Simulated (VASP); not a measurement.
**P: relaxation of cell and atoms with LDA**

Crystal: P.

```
P
1.0
     2.39326    0.00000    0.00000
     0.00000    2.39326    0.00000
     0.00000    0.00000    2.39326
P
1
Cartesian
  0.0000 0.0000 0.0000
```

This isn't the form of P at room conditions, which is orthorhombic.

* Program: VASP 6.6.1
* Task: relaxation of cell and atoms
* Functional: LDA
* Potentials or basis: VASP PAW LDA potentials, release 64 (P)
* Cutoff: 500 eV
* k mesh: 18 × 18 × 18
* Occupations: gaussian, width 0.1 eV
* Spin: no spin polarisation
* Target pressure: 1e-06 GPa
* Dipole correction: no
* Further INCAR settings: ALGO = Normal; EDIFF = 1e-07; IBRION = 2; EDIFFG = -0.004; NSW = 70; ISIF = 3

| Item | Value |
| --- | --- |
| Relaxed volume | 14.01 Å³/atom |
| Relaxed cell | a = 2.411 Å, b = 2.411 Å, c = 2.411 Å, α = 90.00°, β = 90.00°, γ = 90.00° |
| Space group after relaxing (to 0.1 Å) | Pm-3m (No. 221) |
| Energy change on relaxing (the run minimises the enthalpy) | -2.6 meV/atom |
| Ionic steps | 3 |
| Pressure after relaxing | 0.0 GPa |
| Band gap on the k mesh | zero (an odd number of electrons rules out a gap without spin polarisation) |

Step by step:
```
step  energy change (eV)  largest force (eV/Å)  pressure (GPa)  volume (Å³)
   1              0.0000                0.0000            2.82        13.71
   2             -0.0018                0.0000           -1.40        14.19
   3             -0.0026                0.0000            0.00        14.01
```

Final structure:
```xyz
1
Lattice="2.4108 0.0000 0.0000 0.0000 2.4108 0.0000 0.0000 0.0000 2.4108" Properties=species:S:1:pos:R:3 pbc="T T T"
P     0.0000    0.0000    0.0000
```

Levels at points of the mesh, in eV from the Fermi level:
```
           k point  band 1  band 2  band 3  band 4  band 5  band 6
(0.00, 0.00, 0.00)  -16.76    5.25    5.25    5.25    6.89    6.89
(0.50, 0.00, 0.00)  -12.24   -8.91    8.20    8.20    9.54   14.60
(0.50, 0.50, 0.00)   -7.33   -5.35   -5.35    0.79   10.92   17.23
(0.50, 0.50, 0.50)   -2.12   -2.12   -2.12   -1.16    4.64    4.64
```

Wall time 20 s on 1 thread of Intel Xeon 8481C, with other jobs on the host, peak memory 0.12 GiB.

Caveat: the cell is relaxed towards a set pressure, so the run minimises the enthalpy, not the energy; an odd number of electrons without spin polarisation forces a metal; a magnetic or distorted state may lie lower.
